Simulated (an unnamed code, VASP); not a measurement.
# Li2CdP: VASP beside the unnamed code

POSCAR

```
Li2CdP
1.0
    4.3400650000      0.0000000000      0.0000000000
   -2.1700320000      3.7586090000      0.0000000000
    0.0000000000      0.0000000000      8.2645750000
Cd P Li
2 2 4
Direct
    0.0000000000      0.0000000000      0.2500000000
    0.0000000000      0.0000000000      0.7500000000
    0.6667000000      0.3333000000      0.2500000000
    0.3334000000      0.6667000000      0.7500000000
    0.6667000000      0.3333000000      0.5846000000
    0.3334000000      0.6667000000      0.0846000000
    0.6667000000      0.3333000000      0.9154000000
    0.3333000000      0.6666000000      0.4154000000
```

Contents of INCAR.step1:

```
  PREC = Accurate
  ENCUT = 650
  EDIFF = 1E-5
  ISMEAR = -1
  SIGMA = 0.1
  LREAL = False
  LASPH = True
  NELM = 120
  ALGO = Normal
  ISIF = 2
  LWAVE = True
  LCHARG = False
  NBANDS = 33
  GGA = PE
  GGA_COMPAT = False
```

INCAR.step2

```
  PREC = Accurate
  ENCUT = 650
  EDIFF = 1E-6
  ISMEAR = -1
  SIGMA = 0.1
  LREAL = False
  LASPH = True
  NELM = 120
  ALGO = Normal
  ISIF = 2
  LWAVE = False
  LCHARG = False
  GGA = PE
  LHFCALC = True
  HFSCREEN = 0.2079
  PRECFOCK = Normal
  NBANDS = 33
  ISTART = 1
  GGA_COMPAT = False
```

The input KPOINTS:

```
regular mesh
0
Gamma
  3 3 1
```

Input for the unnamed code:

```yaml
crystal:
  lattice:
    - [4.340065, 0.0, 0.0]
    - [-2.170032, 3.758609, 0.0]
    - [0.0, 0.0, 8.264575]
  atoms:
    - { symbol: Cd, position: [0.0, 0.0, 0.25] }
    - { symbol: Cd, position: [0.0, 0.0, 0.75] }
    - { symbol: P, position: [0.6667, 0.3333, 0.25] }
    - { symbol: P, position: [0.3334, 0.6667, 0.75] }
    - { symbol: Li, position: [0.6667, 0.3333, 0.5846] }
    - { symbol: Li, position: [0.3334, 0.6667, 0.0846] }
    - { symbol: Li, position: [0.6667, 0.3333, 0.9154] }
    - { symbol: Li, position: [0.3333, 0.6666, 0.4154] }
  symmetry: { tolerance: 0.0003 }
kpoints:
  mp_grid: { grid: [3, 3, 1], shift: [0, 0, 0] }
magnetization:
  spin_polarized: false
scf:
  occupations: { method: fermi_dirac }
hamiltonian:
  pseudopotentials: { kind: paw }
  xc: hse06
basis:
  ecutwfc: 420
  fft_grid_basis: typed
output:
  forces: true
  stress: true
  eigenvalues: true
  bader: true
  populations: true
  elf: true
  write_potential: true
  volumetric_format: npy
  dos:
    e_range: [-12, 8]
    de: 0.05
    projected: { site_lists: { Cd: [Cd], Li: [Li], P: [P] } }
    method: { smearing: { sigma: 0.1, scheme: gaussian } }
```

Alike in both runs: task single point; functional HSE06; k mesh 3 × 3 × 1; no spin polarisation.

```csv
,VASP,unnamed code
version,VASP 6.6.1,unnamed code
potentials or method,"VASP PAW PBE potentials, release 64 (Cd, P, Li_sv)",PAW plane waves
plane-wave cutoff (eV),650,420
occupations,"fermi-dirac, width 0.1 eV",fermi-dirac
valence electrons in the cell,46,62
```

VASP gave:

```
pressure (GPa)                                                : 5.9
traceless stress, the component that is largest in VASP (GPa) : -9.64
rms of the force components (eV/Å)                            : 0.124
```

Problem. What did the unnamed code give for the same quantities?

Solution. Pressure (GPa): 5.9; traceless stress, the component that is largest in VASP (GPa): -9.29; rms of the force components (eV/Å): 0.125.

Atom by atom the forces differ by 0.002 eV/Å (rms over components). VASP's potentials hold 46 valence electrons a cell and the unnamed code's 62, so a difference there can come from the potentials and not from the codes. The unnamed code's warnings: filled band counts differ across k points, stress exchange threshold loose, stress scf threshold loose, structure snapped to symmetry.

The k mesh is coarse, so the values compare programs but aren't converged.
